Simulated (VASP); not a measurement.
# GaAs in VASP: notebook

The runs below take GaAs through single point, with PBE.

All numbers are computed with VASP 6.6.1; they aren't measurements. Logs are shortened: lines on timing, memory, paths and dates and some standing lists are left out, and cuts for length are marked.

### 1 The cell of the first run

The cell holds a slab with vacuum, 6 atoms: a = 4.063 Å, b = 5.746 Å, c = 18.063 Å, α = 90.00°, β = 90.00°, γ = 90.00°.

### 2 Single point, PBE

INCAR reads:

```
SYSTEM = GaAs
ALGO = Normal ; DIPOL = 0.5 0.5 0.499
EDIFF = 1E-6 ; ENCUT = 400
GGA = PE ; GGA_COMPAT = .False.
IDIPOL = 3 ; ISIF = 2
ISMEAR = 0 ; LASPH = .True.
LCHARG = .True. ; LDIPOL = .True.
LELF = .True. ; LREAL = .False.
LVACPOTAV = .True. ; LVHAR = .True.
LWAVE = .False. ; NBANDS = 36
NELM = 120 ; NELMDL = -8
PREC = Accurate ; SIGMA = 0.05
```

KPOINTS reads:

```
k-points
0
Gamma
  7 5 1
  0 0 0
```

POSCAR reads:

```
GaAs
1.0
    4.0629609251      0.0000000000      0.0000000000
    0.0000000000      5.7458944437      0.0000000000
    0.0000000000      0.0000000000     18.0629609251
Ga As
3 3
Direct
    0.5000000000      0.5000000000      0.3875333634
    0.0000000000      0.0635976529      0.5125710161
    0.5000000000      0.4877931194      0.5841528411
    0.0000000000      0.2500000000      0.3875333634
    0.5000000000      0.8095618192      0.4904747270
    0.0000000000      0.2894088168      0.6307073162
```

Potentials or basis: VASP PAW PBE potentials, release 64 (Ga_d, As).

On the command line:

```sh
$ cat potpaw_PBE.64/Ga_d/POTCAR potpaw_PBE.64/As/POTCAR > POTCAR
$ mpirun -np 1 vasp_std > vasp.out
```

OUTCAR:

```text
SYSTEM = GaAs
   EDIFF = 1E-6
   ENCUT = 400
   GGA = PE
   ISIF = 2
   ISMEAR = 0
   LASPH = .True.
   LREAL = .False.
   NELM = 120
   NELMDL = -8
   PREC = Accurate

 ion  position               nearest neighbor table
   1  0.500  0.500  0.388-   4 2.49   4 2.49   5 2.57
   2  0.000  0.064  0.513-   6 2.50   4 2.50   5 2.53   5 2.53
   3  0.500  0.488  0.584-   6 2.48   6 2.48   5 2.51
   4  0.000  0.250  0.388-   1 2.49   1 2.49   2 2.50
   5  0.500  0.810  0.490-   3 2.51   2 2.53   2 2.53   1 2.57
   6  0.000  0.289  0.631-   3 2.48   3 2.48   2 2.50

  LATTYP: Found a simple orthorhombic cell.
 ALAT       =     4.0629609251
 B/A-ratio  =     1.4142135624
 C/A-ratio  =     4.4457628951

  Lattice vectors:

 A1 = (   4.0629609251,   0.0000000000,   0.0000000000)
 A2 = (   0.0000000000,   5.7458944437,   0.0000000000)
 A3 = (   0.0000000000,   0.0000000000,  18.0629609251)

Analysis of symmetry for initial positions (statically):
=====================================================================
 Subroutine PRICEL returns:
 Original cell was already a primitive cell.

 Routine SETGRP: Setting up the symmetry group for a
 simple orthorhombic supercell.

 Subroutine GETGRP returns: Found  2 space group operations
 (whereof  2 operations were pure point group operations)
 out of a pool of  8 trial point group operations.

The static configuration has the point symmetry C_1h.

Analysis of symmetry for dynamics (positions and initial velocities):
=====================================================================
 Subroutine PRICEL returns:
 Original cell was already a primitive cell.

 Routine SETGRP: Setting up the symmetry group for a
 simple orthorhombic supercell.

 Subroutine GETGRP returns: Found  2 space group operations
 (whereof  2 operations were pure point group operations)
 out of a pool of  8 trial point group operations.

The dynamic configuration has the point symmetry C_1h.

 Subroutine INISYM returns: Found  2 space group operations
 (whereof  2 operations are pure point group operations),
 and found     1 'primitive' translations

----------------------------------------------------------------------------------------

                                     Primitive cell

  volume of cell :     421.6860

[... 87 lines left out ...]
   IBRION =     -1    ionic relax: 0-MD 1-quasi-New 2-CG
   NFREE  =      0    steps in history (QN), initial steepest desc. (CG)
   ISIF   =      2    stress and relaxation
   ISYM   =      2    0-nonsym 1-usesym 2-fastsym
   POTIM  = 0.5000    time-step for ionic-motion
   TEBEG  =    0.0;   TEEND  =   0.0 temperature during run
   PSTRESS=    0.0 pullay stress
   NELECT =      54.0000    total number of electrons
   NUPDOWN=      -1.0000    fix difference up-down
   EMIN   =  10.00;   EMAX   =-10.00  energy-range for DOS
   EFERMI =   0.00;   METHOD = LEGACY
   ISMEAR =     0;   SIGMA  =   0.05  broadening in eV -4-tet -1-fermi 0-gaus
   EFERMI_NEDOS =   21; number of points for ismear=-14 and -15
   IALGO  =     38    algorithm
   IMIX   =      4    mixing-type and parameters
     AMIX     =   0.40;   BMIX     =  1.00
     AMIX_MAG =   1.60;   BMIX_MAG =  1.00
  volume/ion in A,a.u.               =      70.28       474.28
  Fermi-wavevector in a.u.,A,eV,Ry     =   0.825169  1.559344  9.264264  0.680904
  Thomas-Fermi vector in A             =   1.936981
   LORBIT       =      0    0 simple, 1 ext, 2 COOP (PROOUT), +10 PAW based schemes
   GGA     = PE    functional components
   LHFCALC =     F    Hartree Fock is set to
   AEXX    =    0.0000 exact exchange contribution
   IVDW    =     0    specifies the selected vdW correction
   LEPSILON=     F    determine dielectric tensor
   LRPA    =     F    only Hartree local field effects (RPA)
 non-spin polarized calculation
 Gauss-broadening in eV      SIGMA  =   0.05
  energy-cutoff  :      400.00
  volume of cell :      421.69
 maximum number of plane-waves:      7705
 NGX is ok and might be reduce to    28

 number of electron      54.0000024 magnetization

 dipolmoment           0.000000      0.000000      0.035148 electrons x Angstroem

 Free energy of the ion-electron system (eV)
  ---------------------------------------------------
  ext. energy  EPLUGINS =         0.00000000
  ---------------------------------------------------
  free energy    TOTEN  =       -22.70926205 eV

  energy without entropy =      -22.70926205  energy(sigma->0) =      -22.70926205

 E-fermi :  -1.8202     XC(G=0):  -3.9824

 val. band max:       -2.0391046500   @ k =   0.0000   0.0000   0.0000
 cond. band min:      -1.5807386750   @ k =   0.4286   0.0000   0.0000
 fundamental gap:      0.4583659750
 Fermi energy:        -1.8202067477

 k-point     1 :       0.0000    0.0000    0.0000
  band No.  band energies     occupation
      1     -16.9632      2.00000
      2     -16.9001      2.00000
      3     -16.8870      2.00000
      4     -16.8654      2.00000
      5     -16.8458      2.00000
      6     -16.8192      2.00000
[... 457 lines left out ...]
     35       3.2985      0.00000
     36       3.6751      0.00000

------------------------ aborting loop because EDIFF is reached ----------------------------------------

  FORCE on cell =-STRESS in cart. coord.  units (eV):
  Direction    XX          YY          ZZ          XY          YZ          ZX
  --------------------------------------------------------------------------------------
  -------------------------------------------------------------------------------------
  Total       -2.5321426     -2.5126987     -0.0389310      0.0000000      0.0007403      0.0000000
  in kB       -9.6207630     -9.5468868     -0.1479165      0.0000000      0.0028129      0.0000000
  external PRESSURE =      -6.4385221 kB  Pullay stress =       0.0000000 kB

 VOLUME and BASIS-vectors are now :
 -----------------------------------------------------------------------------
  energy-cutoff  :      400.00
  volume of cell :      421.69
      direct lattice vectors                 reciprocal lattice vectors
     4.062960925  0.000000000  0.000000000     0.246125921  0.000000000  0.000000000
     0.000000000  5.745894444  0.000000000     0.000000000  0.174037308  0.000000000
     0.000000000  0.000000000 18.062960925     0.000000000  0.000000000  0.055361909

 POSITION                                       TOTAL-FORCE (eV/Angst)
 -----------------------------------------------------------------------------------
      2.03148      2.87295      7.00000         0.000000     -0.442939      1.027811
      0.00000      0.36543      9.25855         0.000000     -0.000882      0.001189
      2.03148      2.80281     10.55153         0.000000      0.005246      0.001072
      0.00000      1.43647      7.00000         0.000000      0.436982     -1.055398
      2.03148      4.65166      8.85943         0.000000      0.009327     -0.006556
      0.00000      1.66291     11.39244         0.000000     -0.007735      0.031882
 -----------------------------------------------------------------------------------
    total drift:                                0.000000     -0.000816      0.002943

  FREE ENERGIE OF THE ION-ELECTRON SYSTEM (eV)
  ---------------------------------------------------
  free  energy   TOTEN  =       -22.7092620538 eV

  energy  without entropy=      -22.7092620538  energy(sigma->0) =      -22.70926205

 vacuum level on the upper side and lower side of the slab         2.931         2.659
```

OSZICAR:

```text
N       E                     dE             d eps       ncg     rms          rms(c)
DAV:   1     0.321232844789E+03    0.32123E+03   -0.20918E+04   984   0.117E+03
DAV:   2     0.146699203444E+02   -0.30656E+03   -0.29713E+03  1024   0.282E+02
DAV:   3    -0.217595347272E+02   -0.36429E+02   -0.36168E+02  1084   0.105E+02
DAV:   4    -0.235684190552E+02   -0.18089E+01   -0.18041E+01  1136   0.248E+01
[... 16 lines left out ...]
DAV:  21    -0.227092082875E+02   -0.75794E-04   -0.43393E-06   808   0.167E-02    0.113E-03
DAV:  22    -0.227092459978E+02   -0.37710E-04   -0.16918E-06   792   0.757E-03    0.690E-04
DAV:  23    -0.227092581576E+02   -0.12160E-04   -0.77814E-07   724   0.346E-03    0.259E-04
DAV:  24    -0.227092616594E+02   -0.35017E-05   -0.21351E-07   720   0.324E-03    0.156E-04
DAV:  25    -0.227092620538E+02   -0.39438E-06   -0.27085E-08   680   0.200E-03
   1 F= -.22709262E+02 E0= -.22709262E+02  d E =-.409081E-11
```

Run time: 8.6 min. Hardware: 1 thread of Intel Xeon 8259CL, shared host; peak memory 0.4 GiB.

What came out:

| Item | Value |
| --- | --- |
| Free energy | -22.7093 eV |
| Largest force | 1.142 eV/Å |
| Band gap on the k mesh | 0.46 eV (least direct gap 0.72 eV) |

Forces on the atoms (eV/Å):
```
Ga   0.000 -0.443  1.028
Ga   0.000 -0.001  0.001
Ga   0.000  0.005  0.001
As   0.000  0.437 -1.055
As   0.000  0.009 -0.007
As   0.000 -0.008  0.032
```

Levels at points of the mesh, in eV from the valence-band top:
```csv
k point,band 23,band 24,band 25,band 26,band 27,band 28,band 29,band 30,band 31,band 32
"(0.00, 0.00, 0.00)",-1.91,-1.26,-0.86,-0.77,0.00,0.72,1.59,2.31,2.92,3.13
```

Caveat: semilocal functionals underestimate gaps, and a narrow one can read as zero.

### 3 Single point, PBE

This run uses another cell than the first one.

INCAR reads:

```
PREC = Accurate
ENCUT = 400
EDIFF = 1E-6
ISMEAR = 0
SIGMA = 0.05
LREAL = F
LASPH = T
NELM = 120
ALGO = Normal
ISIF = 2
LWAVE = F
LCHARG = T
LDIPOL = T
IDIPOL = 3
DIPOL = 0.5 0.5 0.302
GGA = PE
LELF = T
LVHAR = T
LVACPOTAV = T
NBANDS = 36
GGA_COMPAT = F
NELMDL = -8
```

KPOINTS reads:

```
Automatic mesh
0
Gamma
  7 5 1
```

POSCAR reads:

```
GaAs
1.0
    4.0629609251      0.0000000000      0.0000000000
    0.0000000000      5.7458944437      0.0000000000
    0.0000000000      0.0000000000     19.8924416078
Ga As
3 3
Direct
    0.5000000000      0.5000000000      0.2010813996
    0.0000000000      0.0635976529      0.3146195102
    0.5000000000      0.4877931194      0.3796180525
    0.0000000000      0.2500000000      0.2010813996
    0.5000000000      0.8095618192      0.2945553866
    0.0000000000      0.2894088168      0.4218909761
```

Potentials or basis: VASP PAW PBE potentials, release 64 (Ga_d, As).

On the command line:

```sh
$ cat potpaw_PBE.64/Ga_d/POTCAR potpaw_PBE.64/As/POTCAR > POTCAR
$ mpirun -np 1 vasp_std > vasp.out
```

Run time: 10 min. Hardware: 1 thread of Intel Xeon 8259CL, shared host; peak memory 0.46 GiB.

The run converged. Its results:

| Quantity | Value |
| --- | --- |
| Free energy | -22.7093 eV |
| Largest force | 1.142 eV/Å |
| Band gap on the k mesh | 0.46 eV (least direct gap 0.72 eV) |

Forces on the atoms (eV/Å):
```
Ga   0.000 -0.443  1.028
Ga   0.000 -0.001  0.001
Ga   0.000  0.005 -0.001
As   0.000  0.437 -1.055
As   0.000  0.010 -0.006
As   0.000 -0.008  0.033
```

Levels at points of the mesh, in eV from the valence-band top:
| k point | band 24 | band 25 | band 26 | band 27 | band 28 | band 29 | band 30 | band 31 |
| --- | --- | --- | --- | --- | --- | --- | --- | --- |
| (0.00, 0.00, 0.00) | -1.26 | -0.86 | -0.77 | 0.00 | 0.72 | 1.59 | 2.31 | 2.92 |

Caveat: semilocal functionals underestimate gaps, and a narrow one can read as zero.
